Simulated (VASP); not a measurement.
# AlCu (rocksalt type) (Fm-3m) in VASP: notebook

Runs on AlCu (rocksalt type). Level: PBE. Tasks: single point.

Program: VASP 6.6.1. These are calculated values, not measurements. Logs are shortened: lines on timing, memory, paths and dates and some standing lists are left out, and cuts for length are marked.

### Step 1. The cell of the first run

It takes space group Fm-3m (No. 225, cubic). Conventional cell: a = 5.051 Å, b = 5.051 Å, c = 5.051 Å, α = 90.00°, β = 90.00°, γ = 90.00°. Cu (site symmetry m-3m) has 6 Al at 2.53 Å within 3.3 Å. Within 3.3 Å of Al (site symmetry m-3m) lie 6 Cu at 2.53 Å.

### Step 2. Single point, PBE

INCAR reads:

```
SYSTEM = AlCu
ALGO = Normal
EDIFF = 1E-6
ENCUT = 520
GGA = PE
ISIF = 2
ISMEAR = -1
LASPH = .TRUE.
LCHARG = .FALSE.
LREAL = .FALSE.
LWAVE = .FALSE.
NBANDS = 14
NELM = 60
PREC = Accurate
SIGMA = 0.05
```

KPOINTS reads:

```
k-points
0
G
  13 13 13
  0 0 0
```

POSCAR reads:

```
AlCu
1.0
    0.0000000000      2.5254749652      2.5254749652
    2.5254749652      0.0000000000      2.5254749652
    2.5254749652      2.5254749652      0.0000000000
Cu Al
1 1
Direct
    0.0000000000      0.0000000000      0.0000000000
    0.5000000000      0.5000000000      0.5000000000
```

Potentials or basis: VASP PAW PBE potentials, release 64 (Cu, Al).

The run is started by

```console
> cat potpaw_PBE.64/Cu/POTCAR potpaw_PBE.64/Al/POTCAR > POTCAR
> mpirun -np 1 vasp_std > vasp.out
```

OUTCAR:

```text
SYSTEM = AlCu
   EDIFF = 1E-6
   ENCUT = 520
   GGA = PE
   ISIF = 2
   ISMEAR = -1
   LASPH = .TRUE.
   LREAL = .FALSE.
   NELM = 60
   PREC = Accurate

 ion  position               nearest neighbor table
   1  0.000  0.000  0.000-   2 2.53   2 2.53   2 2.53   2 2.53   2 2.53   2 2.53
   2  0.500  0.500  0.500-   1 2.53   1 2.53   1 2.53   1 2.53   1 2.53   1 2.53

  LATTYP: Found a face centered cubic cell.
 ALAT       =     5.0509499304

  Lattice vectors:

 A1 = (   0.0000000000,   2.5254749652,   2.5254749652)
 A2 = (   2.5254749652,   0.0000000000,   2.5254749652)
 A3 = (   2.5254749652,   2.5254749652,   0.0000000000)

Analysis of symmetry for initial positions (statically):
=====================================================================
 Subroutine PRICEL returns:
 Original cell was already a primitive cell.

 Routine SETGRP: Setting up the symmetry group for a
 face centered cubic supercell.

 Subroutine GETGRP returns: Found 48 space group operations
 (whereof 48 operations were pure point group operations)
 out of a pool of 48 trial point group operations.

The static configuration has the point symmetry O_h .

Analysis of symmetry for dynamics (positions and initial velocities):
=====================================================================
 Subroutine PRICEL returns:
 Original cell was already a primitive cell.

 Routine SETGRP: Setting up the symmetry group for a
 face centered cubic supercell.

 Subroutine GETGRP returns: Found 48 space group operations
 (whereof 48 operations were pure point group operations)
 out of a pool of 48 trial point group operations.

The dynamic configuration has the point symmetry O_h .

 Subroutine INISYM returns: Found 48 space group operations
 (whereof 48 operations are pure point group operations),
 and found     1 'primitive' translations

----------------------------------------------------------------------------------------

                                     Primitive cell

  volume of cell :      32.2151

  direct lattice vectors                    reciprocal lattice vectors
     0.000000000  2.525474965  2.525474965    -0.197982560  0.197982560  0.197982560
     2.525474965  0.000000000  2.525474965     0.197982560 -0.197982560  0.197982560
     2.525474965  2.525474965  0.000000000     0.197982560  0.197982560 -0.197982560

  length of vectors
     3.571560947  3.571560947  3.571560947     0.342915854  0.342915854  0.342915854

  position of ions in fractional coordinates (direct lattice)
     0.000000000  0.000000000  0.000000000
     0.500000000  0.500000000  0.500000000

  ion indices of the primitive-cell ions
   primitive index   ion index
                 1           1
                 2           2

----------------------------------------------------------------------------------------

 KPOINTS: k-points

Automatic generation of k-mesh.
 Grid dimensions read from file:
 generate k-points for:   13   13   13

 Generating k-lattice:

  Cartesian coordinates                     Fractional coordinates (reciprocal lattice)
    -0.015229428  0.015229428  0.015229428     0.076923077  0.000000000  0.000000000
     0.015229428 -0.015229428  0.015229428     0.000000000  0.076923077  0.000000000
     0.015229428  0.015229428 -0.015229428     0.000000000  0.000000000  0.076923077

  Length of vectors
     0.026378143  0.026378143  0.026378143

  Shift w.r.t. Gamma in fractional coordinates (k-lattice)
     0.000000000  0.000000000  0.000000000

 Subroutine IBZKPT returns following result:
 ===========================================

 Found     84 irreducible k-points:

 Following reciprocal coordinates:
            Coordinates               Weight
  0.000000  0.000000  0.000000      1.000000
  0.076923  0.000000  0.000000      8.000000
  0.153846  0.000000  0.000000      8.000000
  0.230769  0.000000  0.000000      8.000000
  0.307692  0.000000  0.000000      8.000000
  0.384615  0.000000  0.000000      8.000000
[... 16 lines left out ...]
  0.384615  0.153846  0.000000     24.000000
  0.461538  0.153846  0.000000     24.000000
 [... further k-points ...]
   k-points           NKPTS =     84   k-points in BZ     NKDIM =     84   number of bands    NBANDS=     14
   number of dos      NEDOS =    301   number of ions     NIONS =      2
   total plane-waves  NPLWV =  21952
   dimension x,y,z NGX =    28 NGY =   28 NGZ =   28
   dimension x,y,z NGXF=    56 NGYF=   56 NGZF=   56
   ions per type =               1   1
   NGX,Y,Z   is equivalent  to a cutoff of  13.03, 13.03, 13.03 a.u.
   NGXF,Y,Z  is equivalent  to a cutoff of  26.07, 26.07, 26.07 a.u.
 SYSTEM =  AlCu
   PREC   = accura    normal or accurate (medium, high low for compatibility)
   ISTART =      0    job   : 0-new  1-cont  2-samecut
   ICHARG =      2    charge: 1-file 2-atom 10-const
   ISPIN  =      1    spin polarized calculation?
   LNONCOLLINEAR =      F non collinear calculations
   LSORBIT =      F    spin-orbit coupling
   LASPH  =      T    aspherical Exc in radial PAW
   ENCUT  =  520.0 eV  38.22 Ry    6.18 a.u.   6.64  6.64  6.64*2*pi/ulx,y,z
   NELM   =     60;   NELMIN=  2; NELMDL= -5     # of ELM steps
   EDIFF  = 0.1E-05   stopping-criterion for ELM
   LREAL  =      F    real-space projection
   EDIFFG = 0.1E-04   stopping-criterion for IOM
   NSW    =      0    number of steps for IOM
   IBRION =     -1    ionic relax: 0-MD 1-quasi-New 2-CG
   NFREE  =      0    steps in history (QN), initial steepest desc. (CG)
   ISIF   =      2    stress and relaxation
   ISYM   =      2    0-nonsym 1-usesym 2-fastsym
   POTIM  = 0.5000    time-step for ionic-motion
   TEBEG  =    0.0;   TEEND  =   0.0 temperature during run
   PSTRESS=    0.0 pullay stress
   NELECT =      14.0000    total number of electrons
   NUPDOWN=      -1.0000    fix difference up-down
   EMIN   =  10.00;   EMAX   =-10.00  energy-range for DOS
   EFERMI =   0.00;   METHOD = LEGACY
   ISMEAR =    -1;   SIGMA  =   0.05  broadening in eV -4-tet -1-fermi 0-gaus
   EFERMI_NEDOS =   21; number of points for ismear=-14 and -15
   IALGO  =     38    algorithm
   IMIX   =      4    mixing-type and parameters
     AMIX     =   0.40;   BMIX     =  1.00
     AMIX_MAG =   1.60;   BMIX_MAG =  1.00
  volume/ion in A,a.u.               =      16.11       108.70
  Fermi-wavevector in a.u.,A,eV,Ry     =   1.240027  2.343311 20.921226  1.537667
  Thomas-Fermi vector in A             =   2.374485
   LORBIT       =      0    0 simple, 1 ext, 2 COOP (PROOUT), +10 PAW based schemes
   GGA     = PE    functional components
   LHFCALC =     F    Hartree Fock is set to
   AEXX    =    0.0000 exact exchange contribution
   IVDW    =     0    specifies the selected vdW correction
   LEPSILON=     F    determine dielectric tensor
   LRPA    =     F    only Hartree local field effects (RPA)
 non-spin polarized calculation
  energy-cutoff  :      520.00
  volume of cell :       32.22
 maximum number of plane-waves:       893
   NGX = 13   NGY = 13   NGZ = 13

 number of electron      14.0000004 magnetization

 Free energy of the ion-electron system (eV)
  ---------------------------------------------------
  ext. energy  EPLUGINS =         0.00000000
  ---------------------------------------------------
  free energy    TOTEN  =        -7.04066341 eV

  energy without entropy =       -7.03580046  energy(sigma->0) =       -7.03823193

 E-fermi :   6.4783     XC(G=0): -10.6117

 val. band max:        6.4081465157   @ k =  -0.2308   0.2308   0.0000
 cond. band min:       6.4794728778   @ k =  -0.3077   0.4615   0.1538
 fundamental gap:      0.0713263620
 Fermi energy:         6.4783086379

 k-point     1 :       0.0000    0.0000    0.0000
  band No.  band energies     occupation
      1      -3.1116      2.00000
      2       2.9619      2.00000
      3       2.9619      2.00000
      4       2.9696      2.00000
      5       2.9696      2.00000
      6       2.9696      2.00000
      7      11.9446      0.00000
      8      11.9446      0.00000
      9      11.9446      0.00000
     10      15.6466      0.00000
     11      15.6466      0.00000
     12      15.6466      0.00000
     13      17.4360      0.00000
     14      18.9273      0.00000

 k-point     2 :       0.0769    0.0000    0.0000
  band No.  band energies     occupation
      1      -3.0065      2.00000
      2       2.9465      2.00000
      3       2.9465      2.00000
      4       2.9523      2.00000
      5       2.9877      2.00000
      6       2.9877      2.00000
      7      11.1109      0.00000
      8      11.8862      0.00000
      9      11.8862      0.00000
     10      15.4054      0.00000
     11      15.8620      0.00000
     12      15.8620      0.00000
     13      18.0924      0.00000
     14      18.0924      0.00000

 k-point     3 :       0.1538    0.0000    0.0000
  band No.  band energies     occupation
      1      -2.6926      2.00000
      2       2.9001      2.00000
      3       2.9009      2.00000
      4       2.9009      2.00000
      5       3.0419      2.00000
      6       3.0419      2.00000
      7       9.4170      0.00000
      8      11.7650      0.00000
      9      11.7650      0.00000
     10      15.0470      0.00000
     11      16.1527      0.00000
     12      16.1527      0.00000
     13      17.0587      0.00000
     14      17.0587      0.00000
[... 324 lines left out ...]
 k-point    23 :       0.3846    0.1538    0.0000
  band No.  band energies     occupation
      1      -0.8444      2.00000
      2       2.4841      2.00000
      3       2.7168      2.00000
      4       2.8502      2.00000
      5       3.2589      2.00000
      6       3.2866      2.00000
      7       5.7049      2.00000
      8       9.7029      0.00000
      9      10.4831      0.00000
     10      11.7744      0.00000
     11      15.5967      0.00000
     12      16.4362      0.00000
     13      17.6146      0.00000
     14      19.4966      0.00000

 k-point    24 :       0.4615    0.1538    0.0000
  band No.  band energies     occupation
      1       0.0681      2.00000
      2       2.1273      2.00000
      3       2.6909      2.00000
      4       2.7922      2.00000
      5       3.3330      2.00000
      6       3.3656      2.00000
      7       4.4751      2.00000
      8       9.6787      0.00000
      9       9.8748      0.00000
     10      11.9301      0.00000
     11      15.6851      0.00000
     12      16.3703      0.00000
     13      18.0635      0.00000
     14      19.3394      0.00000

 [... further k-points ...]
[... 5 lines left out ...]
  --------------------------------------------------------------------------------------
  -------------------------------------------------------------------------------------
  Total        0.0195829      0.0195829      0.0195829      0.0000000     -0.0000000      0.0000000
  in kB        0.9739304      0.9739304      0.9739304      0.0000000     -0.0000000      0.0000000
  external PRESSURE =       0.9739304 kB  Pullay stress =       0.0000000 kB

 VOLUME and BASIS-vectors are now :
 -----------------------------------------------------------------------------
  energy-cutoff  :      520.00
  volume of cell :       32.22
      direct lattice vectors                 reciprocal lattice vectors
     0.000000000  2.525474965  2.525474965    -0.197982560  0.197982560  0.197982560
     2.525474965  0.000000000  2.525474965     0.197982560 -0.197982560  0.197982560
     2.525474965  2.525474965  0.000000000     0.197982560  0.197982560 -0.197982560

 POSITION                                       TOTAL-FORCE (eV/Angst)
 -----------------------------------------------------------------------------------
      0.00000      0.00000      0.00000        -0.000000     -0.000000     -0.000000
      2.52547      2.52547      2.52547         0.000000      0.000000      0.000000
 -----------------------------------------------------------------------------------
    total drift:                               -0.000000     -0.000000      0.000000

  FREE ENERGIE OF THE ION-ELECTRON SYSTEM (eV)
  ---------------------------------------------------
  free  energy   TOTEN  =        -7.0406634091 eV

  energy  without entropy=       -7.0358004607  energy(sigma->0) =       -7.03823193
```

It took 18 s on 1 thread of Intel Xeon 6975P-C (Granite Rapids), shared host; peak memory 0.17 GiB.

Results:

| Quantity | Value |
| --- | --- |
| Free energy | -7.0407 eV |
| Pressure | 0.1 GPa |
| Band gap on the k mesh | zero (band 7 reaches 11.94 eV, above the bottom of band 8 at 4.99 eV) |

### Step 3. Single point, PBE

INCAR reads:

```
SYSTEM = AlCu
ALGO     = Normal         ! electronic algorithm
EDIFF    = 1E-7           ! SCF threshold, eV
ENCUT    = 520            ! plane-wave cutoff, eV
GGA      = PE             ! functional
ISIF     = 2              ! what is computed and relaxed
ISMEAR   = -1             ! smearing method
LASPH    = .True.         ! aspherical terms in the spheres
LCHARG   = .True.         ! write CHGCAR
LELF     = .True.         ! ELF
LREAL    = .False.        ! projectors in reciprocal space
LVHAR    = .True.       
LWAVE    = .False.        ! write WAVECAR
NBANDS   = 14             ! bands
NELM     = 80             ! most SCF steps
PREC     = Accurate       ! precision mode
SIGMA    = 0.05           ! smearing width, eV
```

KPOINTS reads:

```
k-points
0
Gamma
  14 14 14
  0 0 0
```

POSCAR is that of step 2.

Potentials or basis: VASP PAW PBE potentials, release 64 (Cu, Al).

The run is started by

```console
> cat potpaw_PBE.64/Cu/POTCAR potpaw_PBE.64/Al/POTCAR > POTCAR
> mpirun -np 1 vasp_std > vasp.out
```

Wall time 25 s (1 thread of Intel Xeon 6975P-C (Granite Rapids), shared host); peak memory 0.19 GiB.

It converged, with:

- Free energy: -7.0350 eV
- Pressure: 0.1 GPa
- Band gap on the k mesh: zero (band 7 reaches 11.95 eV, above the bottom of band 8 at 4.97 eV)

Levels at points of the mesh, in eV from the Fermi level:
```csv
k point,band 5,band 6,band 7,band 8,band 9,band 10
"(0.00, 0.00, 0.00)",-3.51,-3.51,5.47,5.47,5.47,9.17
"(0.50, 0.00, 0.00)",-3.15,-3.15,-2.56,5.63,5.63,6.22
"(0.50, 0.50, 0.00)",-3.05,-3.05,-1.86,1.06,1.06,3.47
```
